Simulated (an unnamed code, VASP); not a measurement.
## SnO2 in VASP and in the unnamed code

The input INCAR:

```
SYSTEM = SnO2
ALGO = Normal ; EDIFF = 1E-7
EDIFFG = -0.002 ; ENCUT = 600
GGA_COMPAT = .False. ; IBRION = 2
ISIF = 3 ; ISMEAR = 0
LASPH = .True. ; LCHARG = .False.
LREAL = .False. ; LWAVE = .False.
NELM = 120 ; NELMIN = 4
NSW = 80 ; PREC = Accurate
SIGMA = 0.01
```

The input KPOINTS:

```
k-points
0
Gamma
  6 6 9
  0 0 0
```

The input POSCAR:

```
SnO2
1.0
    4.7380000000      0.0000000000      0.0000000000
    0.0000000000      4.7380000000      0.0000000000
    0.0000000000      0.0000000000      3.1865000000
Sn O
2 4
Direct
    0.0000000000      0.0000000000      0.0000000000
    0.5000000000      0.5000000000      0.5000000000
    0.3071000000      0.3071000000      0.0000000000
    0.1929000000      0.8071000000      0.5000000000
    0.6929000000      0.6929000000      0.0000000000
    0.8071000000      0.1929000000      0.5000000000
```

Input for the unnamed code:

```yaml
crystal:
  lattice:
    - [4.738, 0.0, 0.0]
    - [0.0, 4.738, 0.0]
    - [0.0, 0.0, 3.1865]
  atoms:
    - { symbol: Sn, position: [0.0, 0.0, 0.0] }
    - { symbol: Sn, position: [0.5, 0.5, 0.5] }
    - { symbol: O, position: [0.3071, 0.3071, 0.0] }
    - { symbol: O, position: [0.1929, 0.8071, 0.5] }
    - { symbol: O, position: [0.6929, 0.6929, 0.0] }
    - { symbol: O, position: [0.8071, 0.1929, 0.5] }
scf:
  occupations: { method: fixed }
output:
  forces: true
  stress: true
hamiltonian:
  xc: lda
kpoints:
  mp_grid: { grid: [6, 6, 9] }
relax:
  f_tol: 0.002
  cell: { stress_tol: 0.02 }
```

Alike in both runs: task relaxation of cell and atoms; functional LDA; k mesh 6 × 6 × 9; no spin polarisation.

```csv
,VASP,unnamed code
version,VASP 6.6.1,unnamed code
potentials or method,"VASP PAW LDA potentials, release 64 (Sn_d, O)","scalar-relativistic, plane waves, PAW"
plane-wave cutoff (eV),600,420
occupations,"gaussian, width 0.01 eV",fixed
valence electrons in the cell,52,52
```

|  | VASP | unnamed code | unnamed code less VASP |
| --- | --- | --- | --- |
| relaxed volume (Å³/atom) | 11.90 | 11.86 | -0.045 |
| relaxed length of the cell vector where the two differ most in proportion (Å) | 3.196 | 3.190 | -0.0058 |

LDA's correlation is that of Perdew and Zunger in VASP and of Perdew and Wang (1992) in the unnamed code.

How long it took:

|  | VASP | unnamed code |
| --- | --- | --- |
| wall time | not given | 8.7 s |
| run on | 1 core | 4 threads |
| processor | virtual AMD Turin | AMD EPYC 7R43 (Zen 3) |
| launch command | `mpirun -np 1 vasp_std > vasp.out` | `dft run input.yaml --threads 4 --pin off --max-ram 8192MiB --backend cpu --events-out ev --progress --plain --runs-dir out` |

Each run was timed once on a shared host, so it is rough. The unnamed code's time covers its whole relaxation, of 8 steps. The unnamed code was a development build. These times show the scale of the cost.
